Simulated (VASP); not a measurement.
Crystal: AlInAs2.

```xyz
4
Lattice="4.2129 0.0000 0.0000 0.0000 4.2129 0.0000 0.0000 0.0000 5.9580" Properties=species:S:1:pos:R:3 pbc="T T T"
Al    0.0000    0.0000    0.0000
In    2.1065    2.1065    2.9790
As    0.0000    2.1065    1.4895
As    2.1065    0.0000    4.4685
```

```yaml
Program: VASP 6.6.1
Task: relaxation of cell and atoms
Functional: PBE
Potentials_or_basis: VASP PAW PBE potentials, release 64 (Al, In_d, As)
Cutoff: 600 eV
k_mesh: 8 × 8 × 6
Occupations: gaussian, width 0.1 eV
Spin: no spin polarisation
```

At the start: pressure 0.5 GPa; volume 26.44 Å³/atom.

Task: Where does the relaxation end?

Result: Over 7 steps the energy falls by 44.2 meV/atom and the volume is 26.36 Å³/atom (-0.3 %); space group P-4m2 (No. 115, to 0.05 Å).

Step by step:
| step | energy change (eV) | largest force (eV/Å) | pressure (GPa) | volume (Å³) |
| --- | --- | --- | --- | --- |
| 1 | 0.0000 | 1.3701 | 0.52 | 105.75 |
| 2 | -0.1317 | 0.6406 | -0.65 | 107.07 |
| 3 | -0.1635 | 0.1034 | -1.36 | 108.13 |
| 4 | -0.1742 | 0.0579 | 0.64 | 104.26 |
| 5 | -0.1768 | 0.0066 | 0.00 | 105.41 |
| 6 | -0.1768 | 0.0042 | -0.03 | 105.46 |
| 7 | -0.1768 | 0.0009 | -0.02 | 105.46 |

Final structure:
```
Al In As
1.0
     4.20756    0.00000    0.00000
     0.00000    4.20756    0.00000
     0.00000    0.00000    5.95672
Al In As
1 1 2
Direct
  0.00000 0.00000 0.00000
  0.50000 0.50000 0.50000
  0.00000 0.50000 0.22819
  0.50000 0.00000 0.77181
```

The PBE cell relaxation behind this (4 atoms in its input) needed 6.1 min of wall time on one MPI rank of Intel Xeon Platinum 8488C (Sapphire Rapids). Command: `mpirun -np 1 vasp_std > vasp.out`. The host was shared, so the time is rough.
